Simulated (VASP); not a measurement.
Write the native input for VASP 6.6.1 that does the following.

```yaml
Task: single point
Functional: PBE
Potentials_or_basis: VASP PAW PBE potentials, release 64 (Al)
Cutoff: 500 eV
k_mesh: 18 × 18 × 18
Occupations: gaussian, width 0.1 eV
Spin: no spin polarisation
Dipole_correction: no
Further_INCAR_settings: ALGO = Normal; EDIFF = 1e-06; NBANDS = 8
```

The structure of Al lies in POSCAR:

```
Al
1.0
    0.0000000000      2.0204029286      2.0204029286
    2.0204029286      0.0000000000      2.0204029286
    2.0204029286      2.0204029286      0.0000000000
Al
1
Direct
    0.0000000000      0.0000000000      0.0000000000
```

The input as run:

INCAR

```
SYSTEM = Al
  PREC = Accurate
  ENCUT = 500
  EDIFF = 1E-6
  ISMEAR = 0
  SIGMA = 0.1
  LREAL = .FALSE.
  LASPH = .TRUE.
  NELM = 120
  ALGO = Normal
  ISIF = 2
  LWAVE = .FALSE.
  LCHARG = .FALSE.
  GGA = PE
  NBANDS = 8
  GGA_COMPAT = .FALSE.
```

KPOINTS

```
regular mesh
0
G
  18 18 18
  0 0 0
```

Potentials or basis: VASP PAW PBE potentials, release 64 (Al).

Run with:

```bash
$ cat potpaw_PBE.64/Al/POTCAR > POTCAR
$ mpirun -np 1 vasp_std > vasp.out
```

It gave:

```yaml
Pressure: 0.0 GPa
Band_gap_on_the_k_mesh: zero (an odd number of electrons rules out a gap without spin polarisation)
```

Wall time 15 s on 1 thread of Intel Xeon 8481C, on a shared host, peak memory 0.14 GiB.
